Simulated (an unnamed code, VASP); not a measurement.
# Two plane-wave programs on Co

```
CELL_PARAMETERS angstrom
0.00000 3.15913 3.15913
3.15913 0.00000 3.15913
3.15913 3.15913 0.00000
ATOMIC_POSITIONS crystal
Co 0.25000 0.25000 0.25000
Co 0.00000 0.00000 0.00000
Co 0.62500 0.62500 0.12500
Co 0.62500 0.12500 0.62500
Co 0.12500 0.62500 0.62500
Co 0.62500 0.62500 0.62500
```

Alike in both runs: task single point; functional PBEsol; k mesh 6 × 6 × 6; collinear spin.

|  | VASP | unnamed code |
| --- | --- | --- |
| version | VASP 6.6.1 | unnamed code |
| potentials or method | VASP PAW PBE potentials, release 64 (Co), cutoff 520 eV | plane waves, PAW |
| occupations | fermi-dirac, width 0.1 eV | fermi-dirac |
| valence electrons in the cell | 54 | 102 |

The unnamed code gave:

| Item | Value |
| --- | --- |
| pressure (GPa) | 9.3 |
| net moment per atom (μB) | 1.57 |
| size of the moment on the site where the two differ most (μB) | 1.57 |

Question: Estimate VASP's values.

Answer: Pressure (GPa): 8.1; net moment per atom (μB): 1.56; size of the moment on the site where the two differ most (μB): 1.50.

VASP's potentials were made for PBE, not for PBEsol. Site moments also hang on the region over which each program counts them. VASP's potentials hold 54 valence electrons a cell and the unnamed code's 102, so a difference there can come from the potentials and not from the codes.
